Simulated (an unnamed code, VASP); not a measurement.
**TaN: VASP beside the unnamed code**

The input INCAR:

```
ALGO = Normal
EDIFF = 1E-6
ENCUT = 600
GGA_COMPAT = False
ISIF = 2
ISMEAR = 0
LASPH = True
LCHARG = False
LREAL = False
LWAVE = False
NBANDS = 16
NELM = 120
PREC = Accurate
SIGMA = 0.15
```

Contents of KPOINTS:

```
k-points
0
Gamma
  18 18 18
```

File POSCAR:

```
TaN
1.0
    0.0000000000      2.1918784864      2.1918784864
    2.1918784864      0.0000000000      2.1918784864
    2.1918784864      2.1918784864      0.0000000000
Ta N
1 1
Direct
    0.4967417379      0.5032582621      0.5032582621
    0.0420914985     -0.0420914985     -0.0420914985
```

Input for the unnamed code:

```yaml
crystal:
  lattice:
    - [0.0, 2.1918784864, 2.1918784864]
    - [2.1918784864, 0.0, 2.1918784864]
    - [2.1918784864, 2.1918784864, 0.0]
  atoms:
    - { symbol: Ta, position: [0.4967417379, 0.5032582621, 0.5032582621] }
    - { symbol: "N", position: [0.0420914985, -0.0420914985, -0.0420914985] }
basis:
  ecutwfc: 520.0
kpoints:
  mp_grid: { grid: [18, 18, 18] }
hamiltonian:
  xc: lda
  pseudopotentials: { kind: paw, paw: { folder: soft_1 } }
scf:
  occupations: { method: gaussian, width: 0.15 }
output:
  forces: true
  stress: true
  eigenvalues: true
```

Change from the starting cell: mode 4 frozen in at -0.183 Å, equal normal strain along x, y and z +0.0083.

Alike in both runs: task single point; functional LDA; k mesh 18 × 18 × 18; occupations gaussian, width 0.15 eV; no spin polarisation.

|  | VASP | unnamed code |
| --- | --- | --- |
| version | VASP 6.6.1 | unnamed code |
| potentials or method | VASP PAW LDA potentials, release 64 (Ta_sv_GW, N), cutoff 600 eV | scalar-relativistic, plane waves, PAW |
| valence electrons in the cell | 18 | 18 |

The unnamed code gave:

* gap on the k mesh at the Fermi level (eV): none
* pressure (GPa): -1.9
* traceless stress, the component that is largest in VASP (GPa): 13.33
* rms of the force components (eV/Å): 1.153

Question: What did VASP give for the same quantities?

Answer: gap on the k mesh at the Fermi level (eV): none; pressure (GPa): -0.6; traceless stress, the component that is largest in VASP (GPa): 13.51; rms of the force components (eV/Å): 1.174.

LDA's correlation is that of Perdew and Zunger in VASP and of Perdew and Wang (1992) in the unnamed code. Atom by atom the forces differ by 0.021 eV/Å (rms over components). A gap of «none» marks a metal or a gap that the smearing closes.

Neither program's run includes spin-orbit coupling.

How long it took:

|  | VASP | unnamed code |
| --- | --- | --- |
| wall time | not given | 10 s |
| run on | 1 core | 1 thread |
| processor | Intel Xeon Platinum 8259CL (Skylake/Cascade Lake) | AMD EPYC 7R43 (Zen 3) |
| launch command | `mpirun -np 1 vasp_std > vasp.out` | `dft run input.yaml --threads 1 --pin off --max-ram 2048MiB --backend cpu --events-out ev --progress --plain --runs-dir out` |

Each run was timed once on a host shared with other jobs, which can slow it. A run may also have computed things that aren't shown. The unnamed code was a development build.
